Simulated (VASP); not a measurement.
# Nb (P6_3/mmc) in VASP: further runs, part 2 of 2

VASP 6.6.1.

## 4. Single point, PBE, collinear spin (20.18 Å³/atom)

This run uses another cell than the first one, of 20.18 Å³/atom.

INCAR reads:

```
SYSTEM = Nb
PREC     = Accurate       ! precision mode
ENCUT    = 520            ! plane-wave cutoff, eV
EDIFF    = 1E-6           ! SCF threshold, eV
ISMEAR   = -1             ! smearing method
SIGMA    = 0.05           ! smearing width, eV
LREAL    = .False.        ! projectors in reciprocal space
LASPH    = .True.         ! aspherical terms in the spheres
NELM     = 150            ! most SCF steps
ALGO     = Normal         ! electronic algorithm
ISIF     = 2              ! what is computed and relaxed
LWAVE    = .False.        ! write WAVECAR
LCHARG   = .False.        ! write CHGCAR
ISPIN    = 2              ! spin polarisation
MAGMOM   = 1 1            ! initial moments
LORBIT   = 11             ! projections on sites
LMAXMIX  = 4              ! l up to which the mixer works
GGA      = PE             ! functional
NBANDS   = 24             ! bands
```

KPOINTS reads:

```
Automatic mesh
0
Gamma
  14 14 7
  0 0 0
```

POSCAR reads:

```
Nb
1.0
    2.9453271743      0.0000000000      0.0000000000
   -1.4726635871      2.5507281554      0.0000000000
    0.0000000000      0.0000000000      5.3712137267
Nb
2
Direct
    0.3333333333      0.6666666667      0.2500000000
    0.6666666667      0.3333333333      0.7500000000
```

Potentials or basis: VASP PAW PBE potentials, release 64 (Nb_sv).

Command:

```console
$ cat potpaw_PBE.64/Nb_sv/POTCAR > POTCAR
$ mpirun -np 1 vasp_std > vasp.out
```

OUTCAR:

```text
SYSTEM = Nb
   PREC = Accurate
   ENCUT = 520
   EDIFF = 1E-6
   ISMEAR = -1
   LREAL = .False.
   LASPH = .True.
   NELM = 150
   ISIF = 2
   ISPIN = 2
   LORBIT = 11
   GGA = PE

 ion  position               nearest neighbor table
   1  0.333  0.667  0.250-
   2  0.667  0.333  0.750-

  LATTYP: Found a hexagonal cell.
 ALAT       =     2.9453271743
 C/A-ratio  =     1.8236390760

  Lattice vectors:

 A1 = (   2.9453271743,   0.0000000000,   0.0000000000)
 A2 = (  -1.4726635871,   2.5507281554,   0.0000000000)
 A3 = (   0.0000000000,   0.0000000000,   5.3712137267)

Analysis of symmetry for initial positions (statically):
=====================================================================
 Subroutine PRICEL returns:
 Original cell was already a primitive cell.

 Routine SETGRP: Setting up the symmetry group for a
 hexagonal supercell.

 Subroutine GETGRP returns: Found 24 space group operations
 (whereof 12 operations were pure point group operations)
 out of a pool of 24 trial point group operations.

The static configuration has the point symmetry D_3d.
 The point group associated with its full space group is D_6h.

Analysis of symmetry for dynamics (positions and initial velocities):
=====================================================================
 Subroutine PRICEL returns:
 Original cell was already a primitive cell.

 Routine SETGRP: Setting up the symmetry group for a
 hexagonal supercell.

 Subroutine GETGRP returns: Found 24 space group operations
 (whereof 12 operations were pure point group operations)
 out of a pool of 24 trial point group operations.

The dynamic configuration has the point symmetry D_3d.
 The point group associated with its full space group is D_6h.

Analysis of structural, dynamic, and magnetic symmetry:
=====================================================================
 Subroutine PRICEL returns:
 Original cell was already a primitive cell.

 Routine SETGRP: Setting up the symmetry group for a
 hexagonal supercell.

 Subroutine GETGRP returns: Found 24 space group operations
[... 149 lines left out ...]
  ---------------------------------------------------
  free energy    TOTEN  =       -19.74276685 eV

  energy without entropy =      -19.71733507  energy(sigma->0) =      -19.73005096

 E-fermi :   9.9917     XC(G=0): -11.9091

 val. band max:        9.9890314909   @ k =   0.2857  -0.0000   0.4286
 cond. band min:       9.9961982170   @ k =   0.3571   0.1429   0.1429
 fundamental gap:      0.0071667261
 Fermi energy:         9.9916834002

 spin component 1

 k-point     1 :       0.0000    0.0000    0.0000
  band No.  band energies     occupation
      1     -44.8486      1.00000
      2     -44.7601      1.00000
      3     -21.2128      1.00000
      4     -20.5048      1.00000
      5     -20.3164      1.00000
      6     -20.3164      1.00000
[... 637 lines left out ...]
     23      22.4179      0.00000
     24      23.5337      0.00000

 [... further k-points ...]

 spin component 2

 k-point     1 :       0.0000    0.0000    0.0000
  band No.  band energies     occupation
      1     -44.8486      1.00000
      2     -44.7602      1.00000
      3     -21.2129      1.00000
      4     -20.5048      1.00000
      5     -20.3165      1.00000
      6     -20.3165      1.00000
[... 637 lines left out ...]
     23      22.4178      0.00000
     24      23.5279      0.00000

 [... further k-points ...]

------------------------ aborting loop because EDIFF is reached ----------------------------------------

  FORCE on cell =-STRESS in cart. coord.  units (eV):
  Direction    XX          YY          ZZ          XY          YZ          ZX
  --------------------------------------------------------------------------------------
  -------------------------------------------------------------------------------------
  Total       -2.9194180     -2.9194180     -2.5746171     -0.0000000      0.0000000      0.0000000
  in kB     -115.9142169   -115.9142169   -102.2240494     -0.0000000      0.0000000      0.0000000
  external PRESSURE =    -111.3508277 kB  Pullay stress =       0.0000000 kB

 VOLUME and BASIS-vectors are now :
 -----------------------------------------------------------------------------
  energy-cutoff  :      520.00
  volume of cell :       40.35
      direct lattice vectors                 reciprocal lattice vectors
     2.945327174  0.000000000  0.000000000     0.339520855  0.196022457  0.000000000
    -1.472663587  2.550728155  0.000000000     0.000000000  0.392044914  0.000000000
     0.000000000  0.000000000  5.371213727     0.000000000  0.000000000  0.186177659

 POSITION                                       TOTAL-FORCE (eV/Angst)
 -----------------------------------------------------------------------------------
     -0.00000      1.70049      1.34280        -0.000000      0.000000      0.000000
      1.47266      0.85024      4.02841         0.000000     -0.000000      0.000000
 -----------------------------------------------------------------------------------
    total drift:                                0.000000     -0.000000      0.000000

  FREE ENERGIE OF THE ION-ELECTRON SYSTEM (eV)
  ---------------------------------------------------
  free  energy   TOTEN  =       -19.7427668451 eV

  energy  without entropy=      -19.7173350717  energy(sigma->0) =      -19.73005096

 total charge

# of ion       s       p       d       tot
------------------------------------------
    1        2.211   5.986   2.391  10.588
    2        2.211   5.986   2.391  10.588
--------------------------------------------------
tot          4.422  11.972   4.781  21.175

 magnetization (x)

# of ion       s       p       d       tot
------------------------------------------
    1        0.000  -0.000  -0.000  -0.000
    2        0.000  -0.000  -0.000  -0.000
--------------------------------------------------
tot          0.000  -0.000  -0.000  -0.000
```

It took 1.9 min on 1 thread of Intel Xeon Platinum 8488C (Sapphire Rapids), shared host; peak memory 0.26 GiB.

Results:

- Free energy: -19.7428 eV
- Pressure: -11.1 GPa
- Band gap on the k mesh: zero (filled and empty bands overlap)
- Net moment: 0.00 μB per cell
- Valence electrons inside the program's atomic spheres: Nb 10.59

Caveat: the cell stands under tension.

## 5. Overview

```tsv
cell	gap on the mesh (eV)	pressure (GPa)	moment (μB)
a = 2.832, b = 2.832, c = 5.164 Å, angles 90.0, 90.0, 120.0°, 2 atoms	none	6.6	0.00
a = 2.909, b = 2.909, c = 5.304 Å, angles 90.0, 90.0, 120.0°, 2 atoms	none	-6.3	0.00
a = 2.945, b = 2.945, c = 5.371 Å, angles 90.0, 90.0, 120.0°, 2 atoms	none	-11.1	0.00
```

Alike in all rows: task single point; level PBE; potentials or basis VASP PAW PBE potentials, release 64 (Nb_sv); spin collinear; k mesh 14 × 14 × 7; cutoff (eV) 520; smearing fermi-dirac 0.05 eV.

Caveats: the cell stands under tension (at least some runs); the cell stands under pressure (at least some runs).

Total energies depend on the potentials used, so only differences within one code and one set of settings carry meaning.
